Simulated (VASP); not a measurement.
# MgO (Fm-3m) in VASP: notebook

MgO is run at these levels: PBE; tasks: vibrations by perturbation theory, elastic constants.

Program: VASP 6.6.1. These are calculated values, not measurements. Logs are shortened: lines on timing, memory, paths and dates and some standing lists are left out, and cuts for length are marked.

## 1. The cell of the first run

It takes space group Fm-3m (No. 225, cubic). The conventional cell has a = 4.001 Å, b = 4.001 Å, c = 4.001 Å, α = 90.00°, β = 90.00°, γ = 90.00°. Mg (site symmetry m-3m) has 6 O at 2.00 Å within 2.7 Å. Within 2.7 Å of O (site symmetry m-3m) lie 6 Mg at 2.00 Å.

## 2. Vibrations by perturbation theory, PBE

Contents of INCAR:

```
ALGO = Normal
EDIFF = 1E-8
ENCUT = 520
GGA = PE
IBRION = 8
ISIF = 2
ISMEAR = 0
LASPH = True
LCHARG = False
LEPSILON = True
LREAL = False
LWAVE = False
NELM = 100
NSW = 1
PREC = Accurate
SIGMA = 0.01
```

Contents of KPOINTS:

```
k-points
0
Gamma
  10 10 10
```

Contents of POSCAR:

```
MgO
1.0
    0.0000000000      2.0004990925      2.0004990925
    2.0004990925      0.0000000000      2.0004990925
    2.0004990925      2.0004990925      0.0000000000
Mg O
1 1
Direct
    0.0000000000      0.0000000000      0.0000000000
    0.5000000000      0.5000000000      0.5000000000
```

Potentials or basis: VASP PAW PBE potentials, release 64 (Mg, O).

Run with:

```console
cat potpaw_PBE.64/Mg/POTCAR potpaw_PBE.64/O/POTCAR > POTCAR
mpirun -np 1 vasp_std > vasp.out
```

OUTCAR:

```text
EDIFF = 1E-8
   ENCUT = 520
   GGA = PE
   IBRION = 8
   ISIF = 2
   ISMEAR = 0
   LASPH = True
   LEPSILON = True
   LREAL = False
   NELM = 100
   NSW = 1
   PREC = Accurate

 ion  position               nearest neighbor table
   1  0.000  0.000  0.000-   2 2.00   2 2.00   2 2.00   2 2.00   2 2.00   2 2.00
   2  0.500  0.500  0.500-   1 2.00   1 2.00   1 2.00   1 2.00   1 2.00   1 2.00

  LATTYP: Found a face centered cubic cell.
 ALAT       =     4.0009981850

  Lattice vectors:

 A1 = (   0.0000000000,   2.0004990925,   2.0004990925)
 A2 = (   2.0004990925,   0.0000000000,   2.0004990925)
 A3 = (   2.0004990925,   2.0004990925,   0.0000000000)

Analysis of symmetry for initial positions (statically):
=====================================================================
 Subroutine PRICEL returns:
 Original cell was already a primitive cell.

 Routine SETGRP: Setting up the symmetry group for a
 face centered cubic supercell.

 Subroutine GETGRP returns: Found 48 space group operations
 (whereof 48 operations were pure point group operations)
 out of a pool of 48 trial point group operations.

The static configuration has the point symmetry O_h .

Analysis of symmetry for dynamics (positions and initial velocities):
=====================================================================
 Subroutine PRICEL returns:
 Original cell was already a primitive cell.

 Routine SETGRP: Setting up the symmetry group for a
 face centered cubic supercell.

 Subroutine GETGRP returns: Found 48 space group operations
 (whereof 48 operations were pure point group operations)
 out of a pool of 48 trial point group operations.

The dynamic configuration has the point symmetry O_h .

 Subroutine INISYM returns: Found 48 space group operations
 (whereof 48 operations are pure point group operations),
 and found     1 'primitive' translations

----------------------------------------------------------------------------------------

                                     Primitive cell

  volume of cell :      16.0120

  direct lattice vectors                    reciprocal lattice vectors
     0.000000000  2.000499093  2.000499093    -0.249937629  0.249937629  0.249937629
     2.000499093  0.000000000  2.000499093     0.249937629 -0.249937629  0.249937629
     2.000499093  2.000499093  0.000000000     0.249937629  0.249937629 -0.249937629

  length of vectors
     2.829132948  2.829132948  2.829132948     0.432904672  0.432904672  0.432904672

  position of ions in fractional coordinates (direct lattice)
     0.000000000  0.000000000  0.000000000
     0.500000000  0.500000000  0.500000000

  ion indices of the primitive-cell ions
   primitive index   ion index
                 1           1
                 2           2

----------------------------------------------------------------------------------------

 KPOINTS: k-points

Automatic generation of k-mesh.
 Grid dimensions read from file:
 generate k-points for:   10   10   10

 Generating k-lattice:

  Cartesian coordinates                     Fractional coordinates (reciprocal lattice)
    -0.024993763  0.024993763  0.024993763     0.100000000  0.000000000  0.000000000
     0.024993763 -0.024993763  0.024993763     0.000000000  0.100000000  0.000000000
     0.024993763  0.024993763 -0.024993763     0.000000000  0.000000000  0.100000000

[... 412 lines left out ...]
  free energy    TOTEN  =        -0.09611171 eV

  energy without entropy =       -0.09611171

------------------------ aborting loop because EDIFF is reached ----------------------------------------

--------------------------------------- Ionic step        2  -------------------------------------------

------------------------ aborting loop because EDIFF is reached ----------------------------------------

--------------------------------------- Ionic step        3  -------------------------------------------

------------------------ aborting loop because EDIFF is reached ----------------------------------------

 PIEZOELECTRIC TENSOR FIELD DIRECTION 3  (e Angst)
 -----------------------------------------------------------------------------
    -0.00014  0.00000  0.00000           ( -0.00001  0.00000  0.00000)
     0.00000 -0.00014  0.00000           (  0.00000 -0.00001  0.00000)
     0.00000 -0.00000 -0.00016           (  0.00000  0.00000 -0.00001)

 PIEZOELECTRIC TENSOR FIELD DIRECTION 3  (C/m^2)
 -----------------------------------------------------------------------------
    -0.00014  0.00000  0.00000
     0.00000 -0.00014  0.00000
     0.00000 -0.00000 -0.00016

--------------------------------------- Ionic step        4  -------------------------------------------

------------------------ aborting loop because EDIFF is reached ----------------------------------------

[... ionic steps 5 to 6 ...]

--------------------------------------- Ionic step        7  -------------------------------------------

 Free energy of the ion-electron system (eV)
  ---------------------------------------------------
  ---------------------------------------------------
  free energy    TOTEN  =        -0.35979621 eV

  energy without entropy =       -0.35979621

------------------------ aborting loop because EDIFF is reached ----------------------------------------

 INTERNAL STRAIN TENSOR  FOR ION    2  DIRECTION 1   (eV/Angst):
 -----------------------------------------------------------------------------
    -0.00459 -0.00000  0.00000
     0.00000  0.00686  0.00000
     0.00000  0.00000  0.00686

 MACROSCOPIC STATIC DIELECTRIC TENSOR (including local field effects in DFT)
 ------------------------------------------------------
           2.977346    -0.000000     0.000000
          -0.000000     2.977346     0.000000
           0.000000    -0.000000     2.977346
 ------------------------------------------------------

 PIEZOELECTRIC TENSOR (including local field effects)  for field in x, y, z        (e  Angst)
          XX          YY          ZZ          XY          YZ          ZX
  --------------------------------------------------------------------------------
  x     0.00000     0.00000     0.00000     0.00000     0.00000     0.00000
  y     0.00000     0.00000     0.00000     0.00000     0.00000     0.00000
  z     0.00000     0.00000     0.00000     0.00000     0.00000     0.00000

 PIEZOELECTRIC TENSOR (including local field effects)  for field in x, y, z        (C/m^2)
          XX          YY          ZZ          XY          YZ          ZX
  --------------------------------------------------------------------------------
  x     0.00000     0.00000     0.00000     0.00000     0.00000     0.00000
  y     0.00000     0.00000     0.00000     0.00000     0.00000     0.00000
  z     0.00000     0.00000     0.00000     0.00000     0.00000     0.00000

 BORN EFFECTIVE CHARGES (including local field effects) (in |e|, cummulative output)
 ---------------------------------------------------------------------------------
 ion    1
    1     1.90829    -0.00000     0.00000
    2     0.00000     1.90829     0.00000
    3    -0.00000    -0.00000     1.90829
 ion    2
    1    -1.90829     0.00000    -0.00000
    2     0.00000    -1.90829    -0.00000
    3     0.00000     0.00000    -1.90829

 INTERNAL STRAIN TENSOR FOR ION    2 for displacements in x,y,z  (eV/Angst):
          X           Y           Z          XY          YZ          ZX
  --------------------------------------------------------------------------------
  x     0.00000     0.00000     0.00000     0.00000     0.00000     0.00000
  y     0.00000     0.00000     0.00000     0.00000     0.00000     0.00000
  z     0.00000     0.00000     0.00000     0.00000     0.00000     0.00000

 SECOND DERIVATIVES (NOT SYMMETRIZED)
 ------------------------------------
               1X          1Y          1Z          2X          2Y          2Z
  1X   -10.558399    0.000000    0.000000   10.558399    0.000000    0.000000
  1Y     0.000000  -10.558399    0.000000    0.000000   10.558399    0.000000
  1Z     0.000000    0.000000  -10.558399    0.000000    0.000000   10.558399
  2X    10.549613    0.000000    0.000000  -10.549613    0.000000    0.000000
  2Y     0.000000   10.549613    0.000000    0.000000  -10.549613    0.000000
  2Z     0.000000    0.000000   10.549613    0.000000    0.000000  -10.549613

 Eigenvectors and eigenvalues of the dynamical matrix
 ----------------------------------------------------

   1 f  =   16.349800 THz   102.728820 2PiTHz  545.370610 cm-1    67.617307 meV
             X         Y         Z           dx          dy          dz
      0.000000  0.000000  0.000000     0.628180    0.050617    0.000000
      2.000499  2.000499  2.000499    -0.773911   -0.062359    0.000000
[... 21 lines left out ...]
   6 f/i=    0.003330 THz     0.020923 2PiTHz    0.111076 cm-1     0.013772 meV
             X         Y         Z           dx          dy          dz
      0.000000  0.000000  0.000000     0.000000    0.000000    0.776420
      2.000499  2.000499  2.000499     0.000000    0.000000    0.630216

--------------------------------------------------------------------------------------------------------

 MACROSCOPIC STATIC DIELECTRIC TENSOR IONIC CONTRIBUTION
 ------------------------------------------------------
           3.899330    -0.000000     0.000000
          -0.000000     3.899330    -0.000000
           0.000000    -0.000000     3.899330
 ------------------------------------------------------

 ELASTIC MODULI CONTR FROM IONIC RELAXATION (kBar)
 Direction    XX          YY          ZZ          XY          YZ          ZX
 --------------------------------------------------------------------------------
 XX           0.0000      0.0000      0.0000      0.0000      0.0000      0.0000
 YY           0.0000      0.0000      0.0000      0.0000      0.0000      0.0000
 ZZ           0.0000      0.0000      0.0000      0.0000      0.0000      0.0000
 XY           0.0000      0.0000      0.0000      0.0000      0.0000      0.0000
 YZ           0.0000      0.0000      0.0000      0.0000      0.0000      0.0000
 ZX           0.0000      0.0000      0.0000      0.0000      0.0000      0.0000
 --------------------------------------------------------------------------------

 PIEZOELECTRIC TENSOR IONIC CONTR  for field in x, y, z        (C/m^2)
          XX          YY          ZZ          XY          YZ          ZX
  --------------------------------------------------------------------------------
  x     0.00000     0.00000     0.00000     0.00000     0.00000     0.00000
  y     0.00000     0.00000     0.00000     0.00000     0.00000     0.00000
  z     0.00000     0.00000     0.00000     0.00000     0.00000     0.00000
```

Run time: 2.7 min. Hardware: 1 thread of Intel Xeon 8259CL, shared host; peak memory 0.18 GiB.

What came out:

* Electronic dielectric tensor (diagonal): 2.98
* Born charges (mean of the diagonal): Mg +1.91; O -1.91 e
* Highest phonon frequency at Γ, LO-TO splitting left out: 545 cm⁻¹

Phonon frequencies in cm⁻¹ (negative: imaginary):
| q point | frequencies |
| --- | --- |
| (0.000, 0.000, 0.000) | 0 0 0 545 545 545 |

Electronic dielectric tensor:
```
2.98 0.00 0.00
0.00 2.98 0.00
0.00 0.00 2.98
```

Born effective charge tensors (e):
atom 1, Mg
```
1.91 0.00 0.00
0.00 1.91 0.00
0.00 0.00 1.91
```
atom 2, O
```
-1.91  0.00  0.00
 0.00 -1.91  0.00
 0.00  0.00 -1.91
```

Caveat: the cell stands under pressure or tension, which shifts response properties.

## 3. Elastic constants, PBE

This run uses another cell than the first one, of 9.44 Å³/atom.

Contents of INCAR:

```
SYSTEM = MgO
  PREC = Accurate
  ENCUT = 600
  EDIFF = 1E-8
  ISMEAR = 0
  SIGMA = 0.01
  LREAL = .FALSE.
  LASPH = .TRUE.
  NELM = 80
  ALGO = Normal
  ISIF = 3
  LWAVE = .FALSE.
  LCHARG = .TRUE.
  GGA = PE
  NBANDS = 11
  IBRION = 6
  NFREE = 2
  POTIM = 0.015
  NSW = 1
```

Contents of KPOINTS:

```
Automatic mesh
0
G
  10 10 10
  0 0 0
```

Contents of POSCAR:

```
MgO
1.0
    0.0000000000      2.1132307038      2.1132307038
    2.1132307038      0.0000000000      2.1132307038
    2.1132307038      2.1132307038      0.0000000000
Mg O
1 1
Direct
    0.0000000000      0.0000000000      0.0000000000
    0.5000000000      0.5000000000      0.5000000000
```

Potentials or basis: VASP PAW PBE potentials, release 64 (Mg, O).

Run with:

```console
cat potpaw_PBE.64/Mg/POTCAR potpaw_PBE.64/O/POTCAR > POTCAR
mpirun -np 1 vasp_std > vasp.out
```

OUTCAR:

```text
SYSTEM = MgO
   PREC = Accurate
   ENCUT = 600
   EDIFF = 1E-8
   ISMEAR = 0
   LREAL = .FALSE.
   LASPH = .TRUE.
   NELM = 80
   ISIF = 3
   GGA = PE
   IBRION = 6
   NFREE = 2
   POTIM = 0.015
   NSW = 1

 ion  position               nearest neighbor table
   1  0.000  0.000  0.000-   2 2.11   2 2.11   2 2.11   2 2.11   2 2.11   2 2.11
   2  0.500  0.500  0.500-   1 2.11   1 2.11   1 2.11   1 2.11   1 2.11   1 2.11

  LATTYP: Found a face centered cubic cell.
 ALAT       =     4.2264614076

  Lattice vectors:

 A1 = (   0.0000000000,   2.1132307038,   2.1132307038)
 A2 = (   2.1132307038,   0.0000000000,   2.1132307038)
 A3 = (   2.1132307038,   2.1132307038,   0.0000000000)

[... 759 lines left out ...]
  --------------------------------------------------------------------------------
  x     0.00000     0.00000     0.00000     0.00000     0.00000     0.00000
  y     0.00000     0.00000     0.00000     0.00000     0.00000     0.00000
  z     0.00000     0.00000     0.00000     0.00000     0.00000     0.00000

 INTERNAL STRAIN TENSOR FOR ION    2 for displacements in x,y,z  (eV/Angst):
          X           Y           Z          XY          YZ          ZX
  --------------------------------------------------------------------------------
  x     0.00000     0.00000     0.00000     0.00000     0.00000     0.00000
  y     0.00000     0.00000     0.00000     0.00000     0.00000     0.00000
  z     0.00000     0.00000     0.00000     0.00000     0.00000     0.00000

 Eigenvectors and eigenvalues of the dynamical matrix
 ----------------------------------------------------

   1 f  =   11.569065 THz    72.690578 2PiTHz  385.902463 cm-1    47.845786 meV
             X         Y         Z           dx          dy          dz
      0.000000  0.000000  0.000000    -0.629791    0.000000    0.000000
      2.113231  2.113231  2.113231     0.776764    0.000000    0.000000
[... 21 lines left out ...]
   6 f/i=    0.003974 THz     0.024970 2PiTHz    0.132559 cm-1     0.016435 meV
             X         Y         Z           dx          dy          dz
      0.000000  0.000000  0.000000     0.000000    0.000000    0.776764
      2.113231  2.113231  2.113231     0.000000    0.000000    0.629791

--------------------------------------------------------------------------------------------------------

 ELASTIC MODULI CONTR FROM IONIC RELAXATION (kBar)
 Direction    XX          YY          ZZ          XY          YZ          ZX
 --------------------------------------------------------------------------------
 XX           0.0000      0.0000      0.0000      0.0000      0.0000      0.0000
 YY           0.0000      0.0000      0.0000      0.0000      0.0000      0.0000
 ZZ           0.0000      0.0000      0.0000      0.0000      0.0000      0.0000
 XY           0.0000      0.0000      0.0000      0.0000      0.0000      0.0000
 YZ           0.0000      0.0000      0.0000      0.0000      0.0000      0.0000
 ZX           0.0000      0.0000      0.0000      0.0000      0.0000      0.0000
 --------------------------------------------------------------------------------

 TOTAL ELASTIC MODULI (kBar)
 Direction    XX          YY          ZZ          XY          YZ          ZX
 --------------------------------------------------------------------------------
 XX        2915.6435    915.9859    915.9859     -0.0000      0.0000      0.0000
 YY         915.9859   2915.6435    915.9859      0.0000     -0.0000      0.0000
 ZZ         915.9859    915.9859   2915.6435      0.0000      0.0000     -0.0000
 XY          -0.0000      0.0000      0.0000   1453.6909     -0.0000      0.0000
 YZ           0.0000     -0.0000      0.0000     -0.0000   1453.6909      0.0000
 ZX           0.0000      0.0000     -0.0000      0.0000      0.0000   1453.6909
 --------------------------------------------------------------------------------
```

It took 3.6 min on 1 thread of Intel Xeon Platinum 8259CL at 2.50GHz (Skylake/Cascade Lake), shared host; peak memory 0.26 GiB.

Results:

```yaml
Elastic_constants_C11_C12_C44: 294, 94, 145 GPa
Voigt_bulk_modulus: 160 GPa
Highest_phonon_frequency_at_Γ_LO-TO_splitting_left_out: 386 cm⁻¹
```

Phonon frequencies in cm⁻¹ (negative: imaginary):
```tsv
q point	frequencies
(0.000, 0.000, 0.000)	0 0 0 386 386 386
```

Elastic tensor in Voigt notation (GPa, in the Cartesian axes of the cell as first typed):
```
294  94  94   0   0   0
 94 294  94   0   0   0
 94  94 294   0   0   0
  0   0   0 145   0   0
  0   0   0   0 145   0
  0   0   0   0   0 145
```

Clamped-ion elastic tensor (GPa):
```
294  94  94   0   0   0
 94 294  94   0   0   0
 94  94 294   0   0   0
  0   0   0 145   0   0
  0   0   0   0 145   0
  0   0   0   0   0 145
```

Note on the elastic constants: the cell is under a pressure of 2.0 GPa, the mean of the first three numbers on the first "in kB" line of OUTCAR. VASP's IBRION = 6 tables leave the pressure out of the nine constants of the upper-left block (C11, C12, …, C33). This is a convention, and it matters only for a stressed cell: the moduli and the test of stability need the slopes of stress against strain, which include it. So 2.0 GPa was added to those nine, and the others, such as C44, are unchanged. That makes C11 294 GPa in place of 292, and the Voigt bulk modulus 160 GPa in place of 158. The table in the OUTCAR excerpt is as VASP printed it.

Caveat: the cell is under stress, which shifts elastic constants.

(Part 1 of 2 ends here.)
